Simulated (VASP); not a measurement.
The system is Os3Br.

```
Os Br
1.0
     4.08193    0.00000    0.00000
     0.00000    4.08193    0.00000
     0.00000    0.00000    4.08193
Os Br
3 1
Direct
  0.00000 0.50000 0.50000
  0.50000 0.00000 0.50000
  0.50000 0.50000 0.00000
  0.00000 0.00000 0.00000
```

* Program: VASP 6.6.1
* Task: relaxation of cell and atoms
* Functional: PBE
* Potentials or basis: VASP PAW PBE potentials, release 64 (Os, Br)
* Cutoff: 600 eV
* k mesh: 4 × 4 × 4
* Occupations: gaussian, width 0.1 eV
* Spin: no spin polarisation

At the start: pressure -18.2 GPa; volume 17.00 Å³/atom.

Question: Where does the relaxation end?

Answer: Over 5 steps the energy falls by 97.4 meV/atom and the volume is 15.45 Å³/atom (-9.1 %); space group Pm-3m (No. 221, to 0.1 Å) before and after.

Step by step:
```
step  energy change (eV)  largest force (eV/Å)  pressure (GPa)  volume (Å³)
   1              0.0000                0.0000          -18.25        68.01
   2              1.8745                0.0000           79.23        50.68
   3             -0.3876                0.0000           -1.47        62.21
   4             -0.3894                0.0000           -0.48        61.93
   5             -0.3896                0.0000            0.04        61.80
```

Final structure:
```
Os Br
1.0
     3.95366    0.00000    0.00000
     0.00000    3.95366    0.00000
     0.00000    0.00000    3.95366
Os Br
3 1
Direct
  0.00000 0.50000 0.50000
  0.50000 0.00000 0.50000
  0.50000 0.50000 0.00000
  0.00000 0.00000 0.00000
```

Caveat: the k points lie up to 0.40 Å⁻¹ apart in the final cell, too coarse for converged energies and pressures of a metal.

Cost: the PBE cell relaxation behind this (4 atoms in its input) took 2.1 min of wall time on one MPI rank of virtual AMD Turin. Command: `mpirun -np 1 vasp_std > vasp.out`. The host was shared with other jobs, which can slow a run.
